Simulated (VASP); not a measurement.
# P (a cell with a defect) in VASP: single point with PBE+D3(BJ)

Aim: the single point of P (a cell with a defect) with PBE+D3(BJ).

All numbers are computed with VASP 6.6.1; they aren't measurements. Logs are shortened: lines on timing, memory, paths and dates and some standing lists are left out, and cuts for length are marked.

### 1 The cell of the first run

The cell holds a defect, 19 atoms: a = 7.222 Å, b = 7.222 Å, c = 7.222 Å, α = 96.38°, β = 116.39°, γ = 116.39°.

### 2 Single point, PBE+D3(BJ)

Contents of INCAR:

```
ALGO = Normal
EDIFF = 1E-6
ENCUT = 520
GGA = PE
ISIF = 2
ISMEAR = 0
IVDW = 12
LASPH = T
LCHARG = F
LREAL = Auto
LWAVE = F
NBANDS = 62
NELM = 100
PREC = Accurate
SIGMA = 0.1
```

Contents of KPOINTS:

```
k-points
0
Gamma
  4 4 4
```

Contents of POSCAR:

```
P
1.0
    4.8145205310     -2.4072602655      4.8147372112
   -2.4072602655     -4.8145205310     -4.8147372112
    2.4072602655      4.8145205310     -4.8147372112
P
19
Direct
    0.1987874792      0.7990603785      0.4012212193
    0.1862495744      0.5369386034      0.1493110530
   -0.0077706596      0.7409631898      0.7512661887
    0.0000000000      0.4999999781      0.4999999781
    0.0077706596      0.2590368702      0.2487338713
    0.0000000000      0.0000000000      0.0000000000
    0.8047657446      0.9450644359      0.3597013906
    0.8012124936      0.7024337764      0.1002728797
    0.5971701609      0.8968712261      0.7024032632
    0.6154405576      0.6603619425      0.4550786970
    0.5971701609      0.3947668757      0.2002989128
    0.4028298950      0.6052330888      0.7997011347
    0.3845593321      0.3396380843      0.5449213298
    0.4028298950      0.1031287383      0.2975967843
    0.1987876454      0.2975663127      0.8997271263
    0.1952341451      0.0549355908      0.6402986362
    0.8137504814      0.4630614649      0.8506890984
    0.8012124105      0.2009395444      0.5987787036
    0.5000001110      0.0000001101      1.0000000829
```

Potentials or basis: VASP PAW PBE potentials, release 64 (P).

On the command line:

```bash
$ cat potpaw_PBE.64/P/POTCAR > POTCAR
$ mpirun -np 1 vasp_std > vasp.out
```

OUTCAR:

```text
EDIFF = 1E-6
   ENCUT = 520
   GGA = PE
   ISIF = 2
   ISMEAR = 0
   IVDW = 12
   LASPH = T
   LREAL = Auto
   NELM = 100
   PREC = Accurate
 IVDW          = 12

 ion  position               nearest neighbor table
   1  0.199  0.799  0.401-   4 2.39  16 2.40   8 2.41   9 2.41   2 2.42  14 2.45
   2  0.186  0.537  0.149-   5 2.25  17 2.34   1 2.42  15 2.42  10 2.51
   3  0.992  0.741  0.751-  17 2.25  10 2.34   6 2.41   4 2.41  16 2.53  19 2.73
   4  0.000  0.500  0.500-   1 2.39  18 2.39  11 2.41  12 2.41   5 2.41   3 2.41
   5  0.008  0.259  0.249-   2 2.25  13 2.34   4 2.41   6 2.41   7 2.53  19 2.73
   6  0.000  0.000  0.000-   8 2.39  15 2.39   9 2.41  14 2.41   3 2.41   5 2.41
   7  0.805  0.945  0.360-  10 2.29  16 2.29  18 2.40   8 2.40   5 2.53  19 2.77
   8  0.801  0.702  0.100-   6 2.39   7 2.40   1 2.41  12 2.41  17 2.42  11 2.45
   9  0.597  0.897  0.702-  12 2.34   1 2.41   6 2.41  10 2.42  18 2.45  19 2.67
  10  0.615  0.660  0.455-   7 2.29   3 2.34   9 2.42  11 2.42   2 2.51  13 2.54
  11  0.597  0.395  0.200-  14 2.34  15 2.41   4 2.41  10 2.42   8 2.45  19 2.67
  12  0.403  0.605  0.800-   9 2.34   8 2.41   4 2.41  13 2.42  15 2.45  19 2.67
  13  0.385  0.340  0.545-  16 2.29   5 2.34  12 2.42  14 2.42  17 2.51  10 2.54
  14  0.403  0.103  0.298-  11 2.34  18 2.41   6 2.41  13 2.42   1 2.45  19 2.67
  15  0.199  0.298  0.900-   6 2.39  16 2.40  18 2.41  11 2.41   2 2.42  12 2.45
  16  0.195  0.055  0.640-  13 2.29   7 2.29  15 2.40   1 2.40   3 2.53  19 2.77
  17  0.814  0.463  0.851-   3 2.25   2 2.34   8 2.42  18 2.42  13 2.51
  18  0.801  0.201  0.599-   4 2.39   7 2.40  15 2.41  14 2.41  17 2.42   9 2.45
  19  0.500  0.000  0.000-  11 2.67  14 2.67   9 2.67  12 2.67   5 2.73   3 2.73   7 2.77  16 2.77

  LATTYP: Found a body centered tetragonal cell.
 ALAT       =     7.6124253598
 C/A-ratio  =     1.2649679921

  Lattice vectors:

 A1 = (   2.4072602655,   4.8145205310,   4.8147372112)
 A2 = (  -2.4072602655,  -4.8145205310,   4.8147372112)
 A3 = (   4.8145205310,  -2.4072602655,  -4.8147372112)

Analysis of symmetry for initial positions (statically):
=====================================================================
 Subroutine PRICEL returns:
 Original cell was already a primitive cell.

 Routine SETGRP: Setting up the symmetry group for a
 body centered tetragonal supercell.

 Subroutine GETGRP returns: Found  4 space group operations
 (whereof  2 operations were pure point group operations)
 out of a pool of 16 trial point group operations.

The static configuration has the point symmetry S_2 .
 The point group associated with its full space group is C_2h.

Analysis of symmetry for dynamics (positions and initial velocities):
=====================================================================
 Subroutine PRICEL returns:
 Original cell was already a primitive cell.

 Routine SETGRP: Setting up the symmetry group for a
[... 154 lines left out ...]
   EFERMI =   0.00;   METHOD = LEGACY
   ISMEAR =     0;   SIGMA  =   0.10  broadening in eV -4-tet -1-fermi 0-gaus
   EFERMI_NEDOS =   21; number of points for ismear=-14 and -15
   IALGO  =     38    algorithm
   IMIX   =      4    mixing-type and parameters
     AMIX     =   0.40;   BMIX     =  1.00
     AMIX_MAG =   1.60;   BMIX_MAG =  1.00
  volume/ion in A,a.u.               =      14.68        99.10
  Fermi-wavevector in a.u.,A,eV,Ry     =   1.143167  2.160273 17.780523  1.306832
  Thomas-Fermi vector in A             =   2.279863
   LORBIT       =      0    0 simple, 1 ext, 2 COOP (PROOUT), +10 PAW based schemes
   GGA     = PE    functional components
   LHFCALC =     F    Hartree Fock is set to
   AEXX    =    0.0000 exact exchange contribution
   IVDW    =    12    specifies the selected vdW correction
   LEPSILON=     F    determine dielectric tensor
   LRPA    =     F    only Hartree local field effects (RPA)
 non-spin polarized calculation
 Gauss-broadening in eV      SIGMA  =   0.10
  energy-cutoff  :      520.00
  volume of cell :      279.01
 maximum number of plane-waves:      7526
 NGX is ok and might be reduce to    54

 number of electron      94.9999990 magnetization

 Free energy of the ion-electron system (eV)
  ---------------------------------------------------
  ext. energy  EPLUGINS =         0.00000000
  ---------------------------------------------------
  free energy    TOTEN  =       -98.57952385 eV

  energy without entropy =      -98.54975541  energy(sigma->0) =      -98.56463963

 E-fermi :   9.5499     XC(G=0): -11.2099

 val. band max:        9.5498953397   @ k =   0.0000  -0.2500   0.5000
 cond. band min:       9.5999794425   @ k =  -0.2500  -0.2500   0.2500
 fundamental gap:      0.0500841028
 Fermi energy:         9.5499363565

 k-point     1 :       0.0000    0.0000    0.0000
  band No.  band energies     occupation
      1      -7.1496      2.00000
      2      -3.8358      2.00000
      3      -3.8003      2.00000
      4      -3.7031      2.00000
      5      -3.6850      2.00000
      6      -3.5071      2.00000
[... 1477 lines left out ...]
     58      13.0372      0.00000
     59      13.3738      0.00000
 [bands above 59 left out]

------------------------ aborting loop because EDIFF is reached ----------------------------------------

 Edisp (eV)   -9.11860

 E8    (eV) :    -3.4428

  FORCE on cell =-STRESS in cart. coord.  units (eV):
  Direction    XX          YY          ZZ          XY          YZ          ZX
  --------------------------------------------------------------------------------------
  -------------------------------------------------------------------------------------
  Total      -2.78157    -1.41358    -2.01755     1.19807     0.00000     0.00000
  in kB     -15.97280    -8.11731   -11.58555     6.87975     0.00000     0.00000
  external pressure =      -11.89 kB  Pullay stress =        0.00 kB

 VOLUME and BASIS-vectors are now :
 -----------------------------------------------------------------------------
  energy-cutoff  :      520.00
  volume of cell :      279.01
      direct lattice vectors                 reciprocal lattice vectors
     4.814520531 -2.407260266  4.814737211     0.166164002 -0.083082001  0.000000000
    -2.407260266 -4.814520531 -4.814737211     0.041541001 -0.124623002 -0.103847828
     2.407260266  4.814520531 -4.814737211     0.124623002  0.041541001 -0.103847828

 POSITION                                       TOTAL-FORCE (eV/Angst)
 -----------------------------------------------------------------------------------
     -0.00064     -2.39394     -4.82193        -0.004312      0.009249      0.010986
     -0.03642     -2.31459     -2.40737        -0.025770     -0.003892      0.000000
      4.80191     -2.33895     -2.40737        -0.021389      0.023971      0.000000
      0.00000      0.00000     -4.81474         0.000000     -0.000000      0.000000
      0.01261     -0.06831     -2.40737         0.021389     -0.023971     -0.000000
      0.00000      0.00000      0.00000         0.000000     -0.000000      0.000000
[... 11 lines left out ...]
      4.81516     -0.01332      0.00719         0.004312     -0.009249     -0.010986
      2.40726     -1.20363      2.40737         0.000000     -0.000000      0.000000
 -----------------------------------------------------------------------------------
    total drift:                               -0.000063     -0.000030      0.000375

  FREE ENERGIE OF THE ION-ELECTRON SYSTEM (eV)
  ---------------------------------------------------
  free  energy   TOTEN  =      -107.6981222675 eV

  energy  without entropy=     -107.6683538315  energy(sigma->0) =     -107.68323805
```

stdout:

```text
POSCAR found type information on POSCAR P
 POSCAR found :  1 types and      19 ions
 scaLAPACK will be used
 LDA part: xc-table for (Slater+PW92), standard interpolation
 POSCAR, INCAR and KPOINTS ok, starting setup
 FFT: planning ... GRIDC
 FFT: planning ... GRID_SOFT
 FFT: planning ... GRID
 WAVECAR not read
 entering main loop
```

It took 12 min on 1 thread of Intel Xeon Platinum 8488C (Sapphire Rapids), shared host; peak memory 0.5 GiB.

Results:

```
Free energy                : -107.6981 eV
Pressure                   : -1.2 GPa
Largest force              : 0.032 eV/Å
Band gap on the k mesh     : zero (an odd number of electrons rules out a gap without spin polarisation)
Dispersion energy per atom : -0.480 eV
```

Forces in eV/Å, atoms in the order of the input:
```
P   -0.004  0.009  0.011
P   -0.026 -0.004  0.000
P   -0.021  0.024  0.000
P    0.000  0.000  0.000
P    0.021 -0.024  0.000
P    0.000  0.000  0.000
P    0.017  0.019  0.000
P    0.004 -0.009  0.011
P    0.003  0.010  0.006
P    0.017 -0.002  0.000
P    0.003  0.010 -0.006
P   -0.003 -0.010  0.006
P   -0.017  0.002  0.000
P   -0.003 -0.010 -0.006
P   -0.004  0.009 -0.011
P   -0.017 -0.019  0.000
P    0.026  0.004  0.000
P    0.004 -0.009 -0.011
P    0.000  0.000  0.000
```

Stress tensor (GPa, compression positive):
```
-1.60  0.69  0.00
 0.69 -0.81  0.00
 0.00  0.00 -1.16
```

Caveat: an odd number of electrons without spin polarisation forces a metal; a magnetic or distorted state may lie lower.

The gap in the log of VASP goes by the Fermi energy; the results here count the filled bands.